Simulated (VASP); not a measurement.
## Si11N16 (a cell with a defect): single point with PBE

Si11N16 (a cell with a defect):

```
Si N
1.0
     7.66339    0.00000    0.00000
    -3.83169    6.63669    0.00000
     0.00000    0.00000    5.85228
Si N
11 16
Cartesian
  -1.4719 5.4247 2.2919
  2.8346 1.4413 2.0087
  4.0021 3.8782 0.7495
  -0.1567 2.6730 2.2065
  1.5686 5.0827 2.2056
  5.2600 1.1291 0.6668
  -1.4714 5.6417 5.2032
  3.9991 3.8572 3.6384
  -0.2670 2.7406 5.1294
  1.5505 4.4149 5.1318
  5.2230 1.1411 3.6688
  -0.0326 4.4136 2.2490
  3.8865 2.1703 0.8104
  4.7799 4.4182 2.1926
  -1.3964 6.4351 0.9119
  2.4458 4.6805 0.7637
  1.4006 2.1899 2.1693
  -0.9794 2.1353 0.7418
  5.2088 0.1926 2.1738
  -0.1742 4.4909 5.2064
  3.8517 2.1392 3.4051
  4.7795 4.3647 5.1427
  -1.5830 6.3020 3.6854
  2.4525 4.6891 3.6470
  1.4472 2.6306 5.1004
  -1.0041 2.1659 3.6583
  5.2387 0.2957 5.0938
```

| Quantity | Value |
| --- | --- |
| Program | VASP 6.6.1 |
| Task | single point |
| Functional | PBE |
| Potentials or basis | VASP PAW PBE potentials, release 64 (Si, N) |
| Cutoff | 520 eV |
| k mesh | 1 × 1 × 1 |
| Occupations | fermi-dirac, width 0.01 eV |
| Spin | collinear spin |
| Starting moments | [0.0, 0.0, 0.0, 0.0, 0.0, 0.0, 0.0, 0.0, 0.0, 0.0, 0.0, 0.01, 0.02, 0.0, 0.0, 0.02, 0.16, 0.0, 0.0, 0.04, 0.01, 0.0, 0.0, 0.02, 0.45, 0.0, 0.0] μB |
| Fixed moment | 1 μB |
| Dipole correction | no |
| Charge | -3 |
| Further INCAR settings | ALGO = Normal; EDIFF = 1e-06; NBANDS = 85; NELECT = 127.0 |

```yaml
Largest_force: 0.083 eV/Å
Net_moment: 1.00 μB per cell
Site_moments: Si -0.00, +0.00, -0.01 (each value once); N +0.01, +0.00, -0.00, +0.20, +0.04, +0.42 (each value once) μB
Valence_electrons_inside_the_program's_atomic_spheres: Si 1.73, 1.57, 1.70, 1.66, 1.71, 1.62, 1.65 (each value once); N 3.98, 4.00, 3.89, 3.97, 3.94, 3.95, 3.91, 3.92, 3.96, 3.76, 3.93 (each value once)
```

Forces on the atoms (eV/Å):
```
Si  -0.007 -0.001 -0.018
Si  -0.035 -0.005  0.075
Si  -0.002  0.004  0.004
Si   0.000 -0.003 -0.006
Si   0.013  0.004 -0.005
Si  -0.004  0.001  0.023
Si   0.002 -0.011 -0.008
Si   0.001  0.016  0.003
Si  -0.018 -0.007 -0.008
Si   0.017  0.030 -0.006
Si   0.007 -0.007 -0.014
N   -0.019  0.008 -0.014
N    0.028 -0.005  0.017
N    0.019  0.004 -0.012
N   -0.021 -0.028 -0.016
N   -0.001 -0.009 -0.002
N   -0.027  0.008  0.013
N   -0.003  0.002  0.000
N    0.012  0.018 -0.001
N   -0.014  0.011 -0.012
N    0.026 -0.005  0.022
N   -0.004  0.002 -0.005
N    0.014  0.005 -0.026
N   -0.007 -0.007 -0.004
N    0.022 -0.018 -0.009
N   -0.005  0.001 -0.001
N    0.006 -0.009  0.010
```

It took 2.3 min on 1 thread of AMD EPYC 7R13, with other jobs on the host, peak memory 0.48 GiB.

Caveat: the k points lie up to 1.07 Å⁻¹ apart, too coarse for converged energies, forces and pressures; the cell carries a net charge on a neutralising background, which shifts energy and pressure; the total moment is fixed, so each spin has its own Fermi level and the state may be an excited one.
